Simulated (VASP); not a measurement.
## Ir: elastic constants with PBEsol

The system is Ir.

```xyz
2
Lattice="2.7514 0.0000 0.0000 -1.3757 2.3828 0.0000 0.0000 0.0000 4.4623" Properties=species:S:1:pos:R:3 pbc="T T T"
Ir    0.0000    1.5885    1.1156
Ir    1.3757    0.7943    3.3467
```

```yaml
Program: VASP 6.6.1
Task: elastic constants
Functional: PBEsol
Potentials_or_basis: VASP PAW PBE potentials, release 64 (Ir)
Cutoff: 600 eV
k_mesh: 8 × 8 × 5
Occupations: fermi-dirac, width 0.05 eV
Spin: no spin polarisation
Dipole_correction: no
Ions_in_elastic_constants: relaxed
Further_INCAR_settings: ALGO = Normal; EDIFF = 1e-08; IBRION = 6; POTIM = 0.015; NSW = 1; ISIF = 3
```

* Voigt bulk modulus: 325 GPa
* Highest phonon frequency at Γ: 185 cm⁻¹

Phonon frequencies in cm⁻¹ (negative: imaginary):
```csv
q point,frequencies
"(0.000, 0.000, 0.000)",0 0 0 112 112 185
```

Elastic tensor in Voigt notation (GPa, in the Cartesian axes of the cell as first typed):
```
534 214 226   0   0   0
214 534 226   0   0   0
226 226 525   0   0   0
  0   0   0  93   0   0
  0   0   0   0  93   0
  0   0   0   0   0 160
```

Clamped-ion elastic tensor (GPa):
```
534 214 226   0   0   0
214 534 226   0   0   0
226 226 525   0   0   0
  0   0   0  93   0   0
  0   0   0   0  93   0
  0   0   0   0   0 160
```

Run time: 3.2 min on 1 thread of Intel(R) Xeon(R) 6975P-C (Granite Rapids), on a shared host, peak memory 0.22 GiB.

On the elastic constants: the pressures along x, y and z are −10.3, −10.3 and −11.8 GPa, from the first "in kB" line of OUTCAR. With IBRION = 6, VASP's tables follow a convention in which the nine constants of the upper-left block (C11, C12, …, C33) lack the cell's pressure, while stability, moduli and sound speeds follow from the slopes of stress against strain, which include it. So each of those nine had the mean of the pressures along its two axes added, and the others, such as C44, are unchanged. For a stress that isn't hydrostatic this is approximate, and the constants may still be off by about 1.6 GPa. That makes C11 534 GPa in place of 544, and the Voigt bulk modulus 325 GPa in place of 336.

Caveat: the cell is under stress, which shifts elastic constants; the PAW data sets were made with another functional, which shifts forces and pressure a little.
